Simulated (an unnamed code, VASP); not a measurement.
## ZnSbO2: VASP beside the unnamed code

The input INCAR:

```
PREC     = Accurate       # precision mode
ENCUT    = 600            # plane-wave cutoff, eV
EDIFF    = 1E-7           # SCF threshold, eV
ISMEAR   = 0              # smearing method
SIGMA    = 0.1            # smearing width, eV
LREAL    = False          # projectors in reciprocal space
LASPH    = True           # aspherical terms in the spheres
NELM     = 60             # most SCF steps
ALGO     = Normal         # electronic algorithm
ISIF     = 3              # what is computed and relaxed
LWAVE    = False          # write WAVECAR
LCHARG   = False          # write CHGCAR
GGA      = PE             # functional
IBRION   = 2              # ionic algorithm
NSW      = 90             # ionic steps
EDIFFG   = -0.04          # ionic threshold
```

Contents of KPOINTS:

```
regular mesh
0
Gamma
  6 6 2
```

The input POSCAR:

```
ZnSbO2
1.0
    3.5713411500      0.0000000000      0.0000000000
   -1.7856705800      3.0928721600      0.0000000000
    0.0000000000      0.0000000000     12.3466391400
Zn Sb O
2 2 4
Direct
    0.0000000000      0.0000000000      0.0000000000
    0.0000000000      0.0000000000      0.5000000000
    0.3333333300      0.6666666700      0.2500000000
    0.6666666700      0.3333333300      0.7500000000
    0.3333333300      0.6666666700      0.0816000000
    0.6666666700      0.3333333300      0.5816000000
    0.3333333300      0.6666666700      0.4184000000
    0.6666666700      0.3333333300      0.9184000000
```

Input for the unnamed code:

```yaml
crystal:
  lattice:
    - [3.57134115, 0.0, 0.0]
    - [-1.78567058, 3.09287216, 0.0]
    - [0.0, 0.0, 12.34663914]
  atoms:
    - { symbol: Zn, position: [0.0, 0.0, 0.0] }
    - { symbol: Zn, position: [0.0, 0.0, 0.5] }
    - { symbol: Sb, position: [0.33333333, 0.66666667, 0.25] }
    - { symbol: Sb, position: [0.66666667, 0.33333333, 0.75] }
    - { symbol: O, position: [0.33333333, 0.66666667, 0.0816] }
    - { symbol: O, position: [0.66666667, 0.33333333, 0.5816] }
    - { symbol: O, position: [0.33333333, 0.66666667, 0.4184] }
    - { symbol: O, position: [0.66666667, 0.33333333, 0.9184] }
basis:
  ecutwfc: 420
kpoints:
  mp_grid: { grid: [6, 6, 2] }
hamiltonian:
  xc: pbe
scf:
  occupations: { method: gaussian, width: 0.1 }
  lower_state_search: "off"
output:
  forces: true
  stress: true
  eigenvalues: true
relax:
  adjacent_minimum: "off"
  f_tol: 0.04
  max_steps: 70
  cell: { stress_tol: 0.4 }
```

Change from the starting cell: species swapped into the YAuO2 type (P6_3/mmc, No. 194).

Alike in both runs: task relaxation of cell and atoms; functional PBE; k mesh 6 × 6 × 2; occupations gaussian, width 0.1 eV; no spin polarisation.

|  | VASP | unnamed code |
| --- | --- | --- |
| version | VASP 6.6.1 | unnamed code |
| potentials or method | VASP PAW PBE potentials, release 64 (Zn, Sb, O), cutoff 600 eV | scalar-relativistic, plane waves, PAW |
| valence electrons in the cell | 58 | 78 |

|  | VASP | unnamed code | unnamed code less VASP |
| --- | --- | --- | --- |
| gap on the k mesh at the Fermi level, each at its own relaxed structure (eV) | none | none | - |
| relaxed volume (Å³/atom) | 14.00 | 14.04 | +0.036 |
| relaxed cell length with the largest relative difference (Å) | 3.205 | 3.210 | +0.0049 |

A gap of «none» marks a metal or a gap that the smearing closes. VASP's potentials hold 58 valence electrons a cell and the unnamed code's 78, so a difference there can come from the potentials and not from the codes.

Spin-orbit coupling is off throughout. Noted on VASP's run: the volume moved by over 15 %.

Time and hardware:

|  | VASP | unnamed code |
| --- | --- | --- |
| wall time | not given | 38 s |
| run on | 1 core | 1 thread |
| processor | Intel Xeon Platinum 8375C (Ice Lake) | Intel Xeon at 2.7 GHz |
| launch command | `mpirun -np 1 vasp_std > vasp.out` | `dft run input.yaml --threads 1 --pin off --max-ram 2560MiB --backend cpu --events-out ev --progress --plain --runs-dir out` |

Each time is that of a single run on a host shared with other jobs, which can slow it. The unnamed code's time covers its whole relaxation, of 6 steps. The unnamed code was a development build. These times show the scale of the cost.
